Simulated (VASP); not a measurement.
InSb: single point with PBE+D3(BJ)

System: InSb, a slab with vacuum.

```xyz
4
Lattice="4.6453 0.0000 0.0000 -2.3227 4.0230 0.0000 0.0000 0.0000 19.0491" Properties=species:S:1:pos:R:3 pbc="T T T"
In    0.0000    2.6820    5.2746
In    2.3227    1.3410   10.3491
Sb    2.3227    1.3410    4.5000
Sb    0.0000    2.6820    9.5746
```

```
Program                : VASP 6.6.1
Task                   : single point
Functional             : PBE
Dispersion             : D3(BJ)
Potentials or basis    : VASP PAW PBE potentials, release 64 (In_d, Sb)
Cutoff                 : 400 eV
k mesh                 : 6 × 6 × 1
Occupations            : gaussian, width 0.05 eV
Spin                   : no spin polarisation
Dipole correction      : yes
Further INCAR settings : ALGO = Normal; EDIFF = 1e-06; NBANDS = 26; NELMDL = -8
```

| Item | Value |
| --- | --- |
| Largest force | 0.206 eV/Å |
| Band gap on the k mesh | 0.05 eV |
| Dispersion energy per atom | -0.180 eV |

Forces on the atoms (eV/Å):
```
In   0.000  0.000  0.206
In   0.000  0.000 -0.075
Sb   0.000  0.000 -0.026
Sb   0.000  0.000 -0.104
```

Levels at points of the mesh, in eV from the valence-band top:
```
           k point  band 16  band 17  band 18  band 19  band 20  band 21
(0.00, 0.00, 0.00)    -0.73     0.00     0.00     0.05     0.74     2.00
(0.50, 0.00, 0.00)    -1.38    -1.16    -0.46     0.45     1.41     1.61
```

Wall time 2.8 min on 1 thread of Intel(R) Xeon(R) Processor (Emerald Rapids), with other jobs on the host, peak memory 0.34 GiB.

Caveat: semilocal functionals underestimate gaps, and a narrow one can read as zero; spin-orbit coupling is left out, which moves the levels of the heavy elements.
